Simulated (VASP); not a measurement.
CsBr: single point with PBE

Crystal: CsBr.

```xyz
2
Lattice="0.0000 3.6935 3.6935 3.6935 0.0000 3.6935 3.6935 3.6935 0.0000" Properties=species:S:1:pos:R:3 pbc="T T T"
Cs    0.0000    0.0000    0.0000
Br    3.6935    3.6935    3.6935
```

This cell differs from its parent crystal: strain +1.0%.

| Quantity | Value |
| --- | --- |
| Program | VASP 6.6.1 |
| Task | single point |
| Functional | PBE |
| Potentials or basis | VASP PAW PBE potentials, release 64 (Cs_sv, Br) |
| Cutoff | 500 eV |
| k mesh | 6 × 6 × 6 |
| Occupations | fermi-dirac, width 0.02 eV |
| Spin | no spin polarisation |

* Pressure: 0.0 GPa
* Band gap on the k mesh: 4.26 eV

Levels at points of the mesh, in eV from the valence-band top:
```tsv
k point	band 4	band 5	band 6	band 7	band 8	band 9	band 10	band 11	band 12	band 13
(0.00, 0.00, 0.00)	-6.21	-6.21	0.00	0.00	0.00	4.27	6.45	6.45	6.45	7.19
(0.50, 0.00, 0.00)	-6.21	-6.21	-0.66	-0.32	-0.32	6.63	6.82	8.07	8.07	9.64
(0.50, 0.50, 0.00)	-6.31	-6.31	-0.14	-0.04	-0.04	5.11	6.56	8.06	8.48	8.53
```

It took 41 s on 1 thread of Intel Xeon 8259CL (shared host), peak memory 0.24 GiB.

Caveat: the cell differs from its parent crystal (strain +1.0%); the structure was generated, so it needn't be the stable form of CsBr; spin-orbit coupling is left out, which moves the levels of the heavy elements.
